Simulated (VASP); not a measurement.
# InSe (P6_3/mmc) in VASP: relaxation of cell and atoms with PBE+D4

Aim: the relaxation of cell and atoms of InSe with PBE+D4.

All numbers are computed with VASP 6.6.1; they aren't measurements. Logs are shortened: lines on timing, memory, paths and dates and some standing lists are left out, and cuts for length are marked.

## Step 1: The cell of the first run

Symmetry: P6_3/mmc, No. 194, hexagonal system. Conventional cell: a = 4.033 Å, b = 4.033 Å, c = 16.767 Å, α = 90.00°, β = 90.00°, γ = 120.00°. In (site symmetry 3m) has 3 Se at 2.66 Å and 1 In at 2.79 Å within 3.5 Å. Within 3.5 Å of Se (site symmetry 3m) lie 3 In at 2.66 Å.

## Step 2: Relaxation of cell and atoms, PBE+D4

INCAR reads:

```
ALGO     = Normal         # electronic algorithm
EDIFF    = 1E-7           # SCF threshold, eV
EDIFFG   = -0.005         # ionic threshold
ENCUT    = 500            # plane-wave cutoff, eV
GGA      = PE             # functional
GGA_COMPAT= F            
IBRION   = 2              # ionic algorithm
ISIF     = 3              # what is computed and relaxed
ISMEAR   = -1             # smearing method
IVDW     = 13             # dispersion correction
LASPH    = T              # aspherical terms in the spheres
LCHARG   = F              # write CHGCAR
LREAL    = F              # projectors in reciprocal space
LWAVE    = F              # write WAVECAR
NELM     = 120            # most SCF steps
NELMIN   = 4            
NSW      = 80             # ionic steps
PREC     = Accurate       # precision mode
SIGMA    = 0.02           # smearing width, eV
```

KPOINTS reads:

```
k-points
0
Gamma
  6 6 2
```

POSCAR reads:

```
InSe
1.0
    4.0334761338      0.0000000000      0.0000000000
   -2.0167380669      3.4930927974      0.0000000000
    0.0000000000      0.0000000000     16.7666491384
In Se
4 4
Direct
    0.3333333333      0.6666666667      0.1666749070
    0.6666666667      0.3333333333      0.6666749070
    0.3333333333      0.6666666667      0.3333250930
    0.6666666667      0.3333333333      0.8333250930
    0.3333333333      0.6666666667      0.5899964131
    0.6666666667      0.3333333333      0.0899964131
    0.3333333333      0.6666666667      0.9100035869
    0.6666666667      0.3333333333      0.4100035869
```

Potentials or basis: VASP PAW PBE potentials, release 64 (In_d, Se).

Started as:

```
> cat potpaw_PBE.64/In_d/POTCAR potpaw_PBE.64/Se/POTCAR > POTCAR
> mpirun -np 1 vasp_std > vasp.out
```

OUTCAR:

```text
EDIFF = 1E-7
   EDIFFG = -0.005
   ENCUT = 500
   GGA = PE
   IBRION = 2
   ISIF = 3
   ISMEAR = -1
   IVDW = 13
   LASPH = T
   LREAL = F
   NELM = 120
   NELMIN = 4
   NSW = 80
   PREC = Accurate

 ion  position               nearest neighbor table
   1  0.333  0.667  0.167-   6 2.66   6 2.66   6 2.66   3 2.79
   2  0.667  0.333  0.667-   5 2.66   5 2.66   5 2.66   4 2.79
   3  0.333  0.667  0.333-   8 2.66   8 2.66   8 2.66   1 2.79
   4  0.667  0.333  0.833-   7 2.66   7 2.66   7 2.66   2 2.79
   5  0.333  0.667  0.590-   2 2.66   2 2.66   2 2.66
   6  0.667  0.333  0.090-   1 2.66   1 2.66   1 2.66
   7  0.333  0.667  0.910-   4 2.66   4 2.66   4 2.66
   8  0.667  0.333  0.410-   3 2.66   3 2.66   3 2.66

  LATTYP: Found a hexagonal cell.
 ALAT       =     4.0334761338
 C/A-ratio  =     4.1568732731

  Lattice vectors:

 A1 = (   4.0334761338,   0.0000000000,   0.0000000000)
 A2 = (  -2.0167380669,   3.4930927974,   0.0000000000)
 A3 = (   0.0000000000,   0.0000000000,  16.7666491384)

Analysis of symmetry for initial positions (statically):
=====================================================================
 Subroutine PRICEL returns:
 Original cell was already a primitive cell.

 Routine SETGRP: Setting up the symmetry group for a
 hexagonal supercell.

 Subroutine GETGRP returns: Found 24 space group operations
 (whereof 12 operations were pure point group operations)
 out of a pool of 24 trial point group operations.

The static configuration has the point symmetry D_3d.
 The point group associated with its full space group is D_6h.

Analysis of symmetry for dynamics (positions and initial velocities):
=====================================================================
 Subroutine PRICEL returns:
 Original cell was already a primitive cell.

 Routine SETGRP: Setting up the symmetry group for a
 hexagonal supercell.

 Subroutine GETGRP returns: Found 24 space group operations
 (whereof 12 operations were pure point group operations)
 out of a pool of 24 trial point group operations.

The dynamic configuration has the point symmetry D_3d.
 The point group associated with its full space group is D_6h.

 Subroutine INISYM returns: Found 24 space group operations
 (whereof 12 operations are pure point group operations),
 and found     1 'primitive' translations

----------------------------------------------------------------------------------------

                                     Primitive cell

  volume of cell :     236.2305

  direct lattice vectors                    reciprocal lattice vectors
     4.033476134  0.000000000  0.000000000     0.247925106  0.143139627  0.000000000
    -2.016738067  3.493092797  0.000000000     0.000000000  0.286279254  0.000000000
     0.000000000  0.000000000 16.766649138     0.000000000  0.000000000  0.059642209

  length of vectors
     4.033476134  4.033476134 16.766649138     0.286279254  0.286279254  0.059642209

  position of ions in fractional coordinates (direct lattice)
     0.333333333  0.666666667  0.166674907
     0.666666667  0.333333333  0.666674907
     0.333333333  0.666666667  0.333325093
     0.666666667  0.333333333  0.833325093
     0.333333333  0.666666667  0.589996413
     0.666666667  0.333333333  0.089996413
     0.333333333  0.666666667  0.910003587
     0.666666667  0.333333333  0.410003587

  ion indices of the primitive-cell ions
   primitive index   ion index
                 1           1
                 2           2
                 3           3
                 4           4
                 5           5
                 6           6
                 7           7
                 8           8

----------------------------------------------------------------------------------------

 KPOINTS: k-points

Automatic generation of k-mesh.
 Grid dimensions read from file:
 generate k-points for:    6    6    2

 Generating k-lattice:

  Cartesian coordinates                     Fractional coordinates (reciprocal lattice)
     0.041320851  0.023856604  0.000000000     0.166666667  0.000000000  0.000000000
     0.000000000  0.047713209  0.000000000     0.000000000  0.166666667  0.000000000
     0.000000000  0.000000000  0.029821105     0.000000000  0.000000000  0.500000000

  Length of vectors
     0.047713209  0.047713209  0.029821105

  Shift w.r.t. Gamma in fractional coordinates (k-lattice)
     0.000000000  0.000000000  0.000000000

 Subroutine IBZKPT returns following result:
 ===========================================

 Found     14 irreducible k-points:

 Following reciprocal coordinates:
            Coordinates               Weight
  0.000000  0.000000  0.000000      1.000000
  0.166667  0.000000  0.000000      6.000000
  0.333333 -0.000000  0.000000      6.000000
  0.500000  0.000000  0.000000      3.000000
  0.166667  0.166667  0.000000      6.000000
  0.333333  0.166667  0.000000     12.000000
  0.333333  0.333333  0.000000      2.000000
  0.000000  0.000000  0.500000      1.000000
  0.166667  0.000000  0.500000      6.000000
  0.333333 -0.000000  0.500000      6.000000
  0.500000  0.000000  0.500000      3.000000
  0.166667  0.166667  0.500000      6.000000
  0.333333  0.166667  0.500000     12.000000
  0.333333  0.333333  0.500000      2.000000
   k-points           NKPTS =     14   k-points in BZ     NKDIM =     14   number of bands    NBANDS=     45
   number of dos      NEDOS =    301   number of ions     NIONS =      8
   total plane-waves  NPLWV = 113400
   dimension x,y,z NGX =    30 NGY =   30 NGZ =  126
   dimension x,y,z NGXF=    60 NGYF=   60 NGZF=  252
   ions per type =               4   4
   NGX,Y,Z   is equivalent  to a cutoff of  12.36, 12.36, 12.49 a.u.
   NGXF,Y,Z  is equivalent  to a cutoff of  24.73, 24.73, 24.99 a.u.
 SYSTEM =  unknown system
   PREC   = accura    normal or accurate (medium, high low for compatibility)
   ISTART =      0    job   : 0-new  1-cont  2-samecut
   ICHARG =      2    charge: 1-file 2-atom 10-const
   ISPIN  =      1    spin polarized calculation?
   LNONCOLLINEAR =      F non collinear calculations
   LSORBIT =      F    spin-orbit coupling
   LASPH  =      T    aspherical Exc in radial PAW
   ENCUT  =  500.0 eV  36.75 Ry    6.06 a.u.   7.35  7.35 30.57*2*pi/ulx,y,z
   NELM   =    120;   NELMIN=  4; NELMDL= -5     # of ELM steps
   EDIFF  = 0.1E-06   stopping-criterion for ELM
   LREAL  =      F    real-space projection
   EDIFFG = -.5E-02   stopping-criterion for IOM
   NSW    =     80    number of steps for IOM
   IBRION =      2    ionic relax: 0-MD 1-quasi-New 2-CG
   NFREE  =      1    steps in history (QN), initial steepest desc. (CG)
   ISIF   =      3    stress and relaxation
   ISYM   =      2    0-nonsym 1-usesym 2-fastsym
   POTIM  = 0.5000    time-step for ionic-motion
   TEBEG  =    0.0;   TEEND  =   0.0 temperature during run
   PSTRESS=    0.0 pullay stress
   NELECT =      76.0000    total number of electrons
   NUPDOWN=      -1.0000    fix difference up-down
   EMIN   =  10.00;   EMAX   =-10.00  energy-range for DOS
   EFERMI =   0.00;   METHOD = LEGACY
   ISMEAR =    -1;   SIGMA  =   0.02  broadening in eV -4-tet -1-fermi 0-gaus
   EFERMI_NEDOS =   21; number of points for ismear=-14 and -15
   IALGO  =     38    algorithm
   IMIX   =      4    mixing-type and parameters
     AMIX     =   0.40;   BMIX     =  1.00
     AMIX_MAG =   1.60;   BMIX_MAG =  1.00
  volume/ion in A,a.u.               =      29.53       199.27
  Fermi-wavevector in a.u.,A,eV,Ry     =   1.121762  2.119823 17.120892  1.258350
  Thomas-Fermi vector in A             =   2.258418
   LORBIT       =      0    0 simple, 1 ext, 2 COOP (PROOUT), +10 PAW based schemes
   GGA     = PE    functional components
   LHFCALC =     F    Hartree Fock is set to
   AEXX    =    0.0000 exact exchange contribution
   IVDW    =    13    specifies the selected vdW correction
   LEPSILON=     F    determine dielectric tensor
   LRPA    =     F    only Hartree local field effects (RPA)
 conjugate gradient relaxation of ions
 non-spin polarized calculation
  energy-cutoff  :      500.00
  volume of cell :      236.23
 maximum number of plane-waves:      6055
 NGX is ok and might be reduce to    30

--------------------------------------- Ionic step        1  -------------------------------------------

 number of electron      76.0000014 magnetization

 Free energy of the ion-electron system (eV)
  ---------------------------------------------------
  ext. energy  EPLUGINS =         0.00000000
  ---------------------------------------------------
  free energy    TOTEN  =       -28.31268778 eV

  energy without entropy =      -28.31268606  energy(sigma->0) =      -28.31268692

------------------------ aborting loop because EDIFF is reached ----------------------------------------

  DFT-D4 for vdW energy calculation

  Edisp (eV):   -2.57433

  FORCE on cell =-STRESS in cart. coord.  units (eV):
  Direction    XX          YY          ZZ          XY          YZ          ZX
  --------------------------------------------------------------------------------------
  -------------------------------------------------------------------------------------
  Total      -0.03000    -0.03000    -0.09971     0.00000     0.00000     0.00000
  in kB      -0.20346    -0.20346    -0.67627     0.00000     0.00000     0.00000
  external pressure =       -0.36 kB  Pullay stress =        0.00 kB
[... 115 lines left out ...]
  FREE ENERGIE OF THE ION-ELECTRON SYSTEM (eV)
  ---------------------------------------------------
  free  energy   TOTEN  =       -30.8871913190 eV

  energy  without entropy=      -30.8871897850  energy(sigma->0) =      -30.88719055

[... ionic steps 4 to 8 ...]

--------------------------------------- Ionic step        9  -------------------------------------------

 number of electron      76.0000011 magnetization

------------------------ aborting loop because EDIFF is reached ----------------------------------------

  DFT-D4 for vdW energy calculation

  Edisp (eV):   -2.58210
[... 81 lines left out ...]
  energy  without entropy=      -30.8874382436  energy(sigma->0) =      -30.88743896

--------------------------------------- Ionic step       11  -------------------------------------------

 number of electron      76.0000011 magnetization

 Free energy of the ion-electron system (eV)
  ---------------------------------------------------
  ext. energy  EPLUGINS =         0.00000000
  ---------------------------------------------------
  free energy    TOTEN  =       -28.30247435 eV

  energy without entropy =      -28.30247247  energy(sigma->0) =      -28.30247341

 E-fermi :   4.2197     XC(G=0):  -8.8879

 val. band max:        4.0467553706   @ k =   0.0000   0.0000   0.0000
 cond. band min:       4.3926393922   @ k =   0.0000   0.0000   0.0000
 fundamental gap:      0.3458840216
 Fermi energy:         4.2196978068

 k-point     1 :       0.0000    0.0000    0.0000
  band No.  band energies     occupation
      1     -10.7513      2.00000
      2     -10.7504      2.00000
      3     -10.5648      2.00000
      4     -10.5648      2.00000
      5     -10.5643      2.00000
      6     -10.5643      2.00000
[... 700 lines left out ...]
  FREE ENERGIE OF THE ION-ELECTRON SYSTEM (eV)
  ---------------------------------------------------
  free  energy   TOTEN  =       -30.8874638097 eV

  energy  without entropy=      -30.8874619273  energy(sigma->0) =      -30.88746287

 reached required accuracy - stopping structural energy minimisation
```

Wall time 16 min (1 thread of Oxide Virtual Turin-like, shared host); peak memory 0.37 GiB.

Results:

```yaml
Free_energy: -30.8875 eV
Relaxed_volume: 29.42 Å³/atom
Relaxed_cell: a = 4.032 Å, b = 4.032 Å, c = 16.720 Å, α = 90.00°, β = 90.00°, γ = 120.00°
Space_group_after_relaxing_to_0.1_Å: P6_3/mmc (No. 194)
Energy_gained_by_relaxing: 0.1 meV/atom
Ionic_steps: 11
Pressure_after_relaxing: 0.0 GPa
Band_gap_on_the_k_mesh: 0.35 eV
Dispersion_energy_per_atom: -0.323 eV
```

Forces in eV/Å, atoms in the order of the input:
```
In   0.000  0.000  0.002
In   0.000  0.000  0.002
In   0.000  0.000 -0.002
In   0.000  0.000 -0.002
Se   0.000  0.000 -0.002
Se   0.000  0.000 -0.002
Se   0.000  0.000  0.002
Se   0.000  0.000  0.002
```

The path:
```tsv
step	energy change (eV)	largest force (eV/Å)	pressure (GPa)	volume (Å³)
1	0.0000	0.0200	-0.04	236.23
2	-0.0002	0.0145	-0.02	236.00
3	-0.0002	0.0137	-0.01	235.96
4	-0.0002	0.0151	-0.01	235.87
5	-0.0002	0.0122	-0.01	235.90
6	-0.0003	0.0107	0.01	235.77
7	-0.0003	0.0076	0.03	235.50
8	-0.0004	0.0077	-0.01	235.58
9	-0.0004	0.0083	-0.02	235.60
10	-0.0004	0.0054	-0.01	235.53
11	-0.0004	0.0025	0.00	235.37
```

Final structure:
```
In Se
1.0
     4.03180    0.00000    0.00000
    -2.01590    3.49164    0.00000
     0.00000    0.00000   16.71962
In Se
4 4
Direct
  0.33333 0.66667 0.16651
  0.66667 0.33333 0.66651
  0.33333 0.66667 0.33349
  0.66667 0.33333 0.83349
  0.33333 0.66667 0.58948
  0.66667 0.33333 0.08948
  0.33333 0.66667 0.91052
  0.66667 0.33333 0.41052
```

Caveat: spin-orbit coupling is left out, which moves the levels of the heavy elements.
